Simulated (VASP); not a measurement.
A run of VASP 6.6.1:

File POSCAR:

```
SiO2
1.0
    4.9496764100      0.0000000000      0.0000000000
    0.0000000000      4.9496764100      0.0000000000
    0.0000000000      0.0000000000      6.8759730900
Si O
4 8
Direct
    0.8020595700      0.8020595700      0.5000000000
    0.6979404300      0.3020595700      0.2500000000
    0.1979404300      0.1979404300      0.0000000000
    0.3020595700      0.6979404300      0.7500000000
    0.2616871100      0.3914946500      0.8189259800
    0.1085053500      0.7616871100      0.5689259800
    0.7383128900      0.6085053500      0.3189259800
    0.8914946500      0.2383128900      0.0689259800
    0.7616871100      0.1085053500      0.4310740200
    0.6085053500      0.7383128900      0.6810740200
    0.2383128900      0.8914946500      0.9310740200
    0.3914946500      0.2616871100      0.1810740200
```

File INCAR.step1:

```
ALGO = Normal ; EDIFF = 1E-4
ENCUT = 520 ; GGA = PE
ISMEAR = -1 ; KPAR = 4
LASPH = T ; LCHARG = F
LREAL = F ; LWAVE = T
NELM = 60 ; PREC = Accurate
SIGMA = 0.02
```

Contents of INCAR.step2:

```
ALGO = Normal ; EDIFF = 1E-6
EDIFFG = -0.01 ; ENCUT = 520
IBRION = 2 ; ISIF = 2
ISMEAR = -1 ; ISTART = 1
KPAR = 4 ; LASPH = T
LCHARG = F ; LMIXTAU = T
LREAL = F ; LWAVE = F
METAGGA = R2SCAN ; NELM = 60
NSW = 50 ; PREC = Accurate
SIGMA = 0.02
```

Contents of KPOINTS:

```
k-points
0
Gamma
  6 6 4
```

Potentials or basis: VASP PAW PBE potentials, release 64 (Si, O).

Command:

```console
$ cat potpaw_PBE.64/Si/POTCAR potpaw_PBE.64/O/POTCAR > POTCAR
$ cp INCAR.step1 INCAR
$ mpirun -np 4 vasp_std > vasp.out
$ cp INCAR.step2 INCAR
$ mpirun -np 4 vasp_std > vasp.out
```

Hardware: 4 MPI ranks on AMD EPYC 7R43 64-Core Processor (Zen 3), on a shared host.

Estimate the wall time of this run.

Wall time 51 min on 4 MPI ranks on AMD EPYC 7R43 64-Core Processor (Zen 3), with other jobs on the host, peak memory 0.37 GiB a rank. Counts: k points 30, ion steps 12.
